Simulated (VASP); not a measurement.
A run of VASP 6.6.1 is set up as follows.

INCAR

```
SYSTEM = Li4Ge2B
PREC     = Accurate       ! precision mode
ENCUT    = 750            ! plane-wave cutoff, eV
EDIFF    = 1E-6           ! SCF threshold, eV
ISMEAR   = 0              ! smearing method
SIGMA    = 0.1            ! smearing width, eV
LREAL    = .FALSE.        ! projectors in reciprocal space
LASPH    = .TRUE.         ! aspherical terms in the spheres
NELM     = 120            ! most SCF steps
ALGO     = Normal         ! electronic algorithm
ISIF     = 2              ! what is computed and relaxed
LWAVE    = .FALSE.        ! write WAVECAR
LCHARG   = .FALSE.        ! write CHGCAR
GGA      = PE             ! functional
NBANDS   = 30             ! bands
GGA_COMPAT= .FALSE.
```

The input KPOINTS:

```
regular mesh
0
G
  6 6 6
  0 0 0
```

The input POSCAR:

```
Li4Ge2B
1.0
    2.2301510000      1.2875790000      6.1065700000
   -2.2301510000      1.2875790000      6.1065700000
    0.0000000000     -2.5751570000      6.1065700000
Li Ge B
4 2 1
Direct
    0.1640000000      0.1640000000      0.1640000000
    0.2994000000      0.2994000000      0.2994000000
    0.0033000000      0.0033000000      0.0033000000
    0.4590000000      0.4590000000      0.4590000000
    0.5930500000      0.5930500000      0.5930500000
    0.7335500000      0.7335500000      0.7335500000
    0.8756000000      0.8756000000      0.8756000000
```

Potentials or basis: VASP PAW PBE potentials, release 64 (Li_sv, Ge_d, B).

Launch:

```bash
$ cat potpaw_PBE.64/Li_sv/POTCAR potpaw_PBE.64/Ge_d/POTCAR potpaw_PBE.64/B/POTCAR > POTCAR
$ mpirun -np 1 vasp_std > vasp.out
```

Task: Estimate the largest force.

Result: 0.973 eV/Å.

Task: What does it give for the band gap on the k mesh?

Result: Zero (an odd number of electrons rules out a gap without spin polarisation).

Task: What does it give for the pressure?

Result: -3.1 GPa.

Stress tensor (GPa, compression positive):
```
-5.02  0.00  0.00
 0.00 -5.02  0.00
 0.00  0.00  0.70
```

Caveat: the stress differs along the axes, from -5 to 1 GPa; an odd number of electrons without spin polarisation forces a metal; a magnetic or distorted state may lie lower.

Cost: the PBE single point behind this (7 atoms in its input) took 5.4 min (wall time) on one MPI rank of Intel Xeon 8481C. The host was shared, so the time is rough.
